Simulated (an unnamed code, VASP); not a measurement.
Ag2Pd in VASP and in the unnamed code

```xyz
3
Lattice="0.0000 2.9667 2.9667 2.9667 0.0000 2.9667 2.9667 2.9667 0.0000" Properties=species:S:1:pos:R:3 pbc="T T T"
Ag    1.4833    1.4833    1.4833
Ag    4.4500    4.4500    4.4500
Pd    0.0000    0.0000    0.0000
```

Alike in both runs: task relaxation of cell and atoms; functional PBE; k mesh 6 × 6 × 6; occupations gaussian, width 0.1 eV; no spin polarisation.

|  | VASP | unnamed code |
| --- | --- | --- |
| version | VASP 6.6.1 | unnamed code |
| potentials or method | VASP PAW PBE potentials, release 64 (Ag, Pd), cutoff 600 eV | scalar-relativistic, plane waves, PAW |
| valence electrons in the cell | 32 | 56 |

|  | VASP | unnamed code | unnamed code less VASP |
| --- | --- | --- | --- |
| gap on the k mesh at the Fermi level, each at its own relaxed structure (eV) | none | none | - |
| relaxed volume (Å³/atom) | 20.33 | 20.26 | -0.074 |
| relaxed cell length with the largest relative difference (Å) | 4.419 | 4.413 | -0.0054 |

A gap of «none» marks a metal or a gap that the smearing closes. VASP's potentials hold 32 valence electrons a cell and the unnamed code's 56, so a difference there can come from the potentials and not from the codes.

Noted on VASP's run: the volume moved by over 15 %.

Time and hardware:

- unnamed code: 7.7 s of wall time on 1 thread of an Intel Xeon Platinum 8375C (Ice Lake), started by `dft run input.yaml --threads 1 --pin off --max-ram 2560MiB --backend cpu --events-out ev --progress --plain --runs-dir out`.

Each run was timed once on a host shared with other jobs, which can slow it. The unnamed code's time covers its whole relaxation, of 4 steps. The unnamed code was a development build. These times show the scale of the cost.
